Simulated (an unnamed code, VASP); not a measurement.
**One calculation of Li3SeF, two programs**

```
Li Se F
1.0
     6.53077    0.00000    0.00000
     0.00000    6.53077    0.00000
     0.00000    0.00000    4.61795
Li Se F
6 2 2
Direct
  0.78949 0.28949 0.00000
  0.71051 0.78949 0.00000
  0.50000 0.50000 0.50000
  0.21051 0.71051 0.00000
  0.28949 0.21051 0.00000
  0.00000 0.00000 0.50000
  0.50000 0.50000 0.00000
  0.00000 0.00000 0.00000
  0.00000 0.50000 0.50000
  0.50000 0.00000 0.50000
```

Alike in both runs: task single point; functional PBE; k mesh 4 × 4 × 4; occupations gaussian, width 0.1 eV; no spin polarisation.

|  | VASP | unnamed code |
| --- | --- | --- |
| version | VASP 6.6.1 | unnamed code |
| potentials or method | VASP PAW PBE potentials, release 64 (Li_sv, Se, F) | scalar-relativistic, plane waves, PAW |
| plane-wave cutoff (eV) | 520 | 420 |
| valence electrons in the cell | 44 | 64 |

|  | VASP | unnamed code | unnamed code less VASP |
| --- | --- | --- | --- |
| gap on the k mesh at the Fermi level (eV) | 3.67 | 3.67 | 0.000 |
| least direct gap on the mesh (eV) | 3.70 | 3.69 | 0.000 |
| rms of the force components (eV/Å) | 0.163 | 0.161 | -0.0018 |

Atom by atom the forces differ by 0.002 eV/Å (rms over components). With one functional, cell and mesh, what is left measures potentials, basis and numerics. VASP's potentials hold 44 valence electrons a cell and the unnamed code's 64, so a difference there can come from the potentials and not from the codes.

Noted on VASP's run: the cutoff is under 1.25 times that of the potentials, so the pressure is a little rough.

How long it took:

|  | VASP | unnamed code |
| --- | --- | --- |
| wall time | not given | 6.1 s |
| run on | 1 core | 1 thread |
| processor | Intel Xeon Platinum 8559C (Emerald Rapids) | Intel Xeon at 2.6 GHz (Ice Lake) |
| launch command | `mpirun -np 1 vasp_std > vasp.out` | `dft run input.yaml --threads 1 --pin off --max-ram 2560MiB --backend cpu --events-out ev --progress --plain --runs-dir out` |

Each time is that of a single run on a host shared with other jobs, which can slow it. A time includes anything else that the run computed. The unnamed code was a development build. These times show the scale of the cost.
